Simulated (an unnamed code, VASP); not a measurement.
## Sb: VASP beside the unnamed code

```
CELL_PARAMETERS angstrom
7.01334 0.00000 0.00000
-3.50667 6.07373 0.00000
0.00000 0.00000 5.61084
ATOMIC_POSITIONS crystal
Sb 0.50000 0.00000 0.50000
Sb 0.00000 0.50000 0.50000
Sb 0.50000 0.50000 0.50000
Sb 0.33333 0.66667 0.25173
Sb 0.33333 0.66667 0.74827
Sb 0.66667 0.33333 0.74827
Sb 0.66667 0.33333 0.25173
Sb 0.00000 0.00000 0.00000
```

Alike in both runs: task relaxation of cell and atoms; functional PBE; k mesh 3 × 3 × 4; occupations gaussian, width 0.1 eV; no spin polarisation.

|  | VASP | unnamed code |
| --- | --- | --- |
| version | VASP 6.6.1 | unnamed code |
| potentials or method | VASP PAW PBE potentials, release 64 (Sb), cutoff 600 eV | scalar-relativistic, plane waves, PAW |
| valence electrons in the cell | 40 | 120 |

The unnamed code gave:

| Item | Value |
| --- | --- |
| gap on the k mesh at the Fermi level, each at its own relaxed structure (eV) | none |
| relaxed volume (Å³/atom) | 33.21 |
| relaxed cell length with the largest relative difference (Å) | 5.794 |

Estimate VASP's values.

gap on the k mesh at the Fermi level, each at its own relaxed structure (eV): none; relaxed volume (Å³/atom): 44.85; relaxed cell length with the largest relative difference (Å): 7.843.

A gap of «none» marks a metal or a gap that the smearing closes. One of these differences is far larger than is usual between the two programs; its cause wasn't traced. VASP's potentials hold 40 valence electrons a cell and the unnamed code's 120, so a difference there can come from the potentials and not from the codes.

Neither program's run includes spin-orbit coupling. Noted on VASP's run: the volume moved by over 15 %.

Run times:

- unnamed code: 9.5 min of wall time on 1 thread of an Intel Xeon at 2.5 GHz (Skylake/Cascade Lake), started by `dft run input.yaml --threads 1 --pin off --max-ram 2560MiB --backend cpu --events-out ev --progress --plain --runs-dir out`.

Each run was timed once on a shared host, so it is rough. The unnamed code's time covers its whole relaxation, of 27 steps. The unnamed code was a development build.
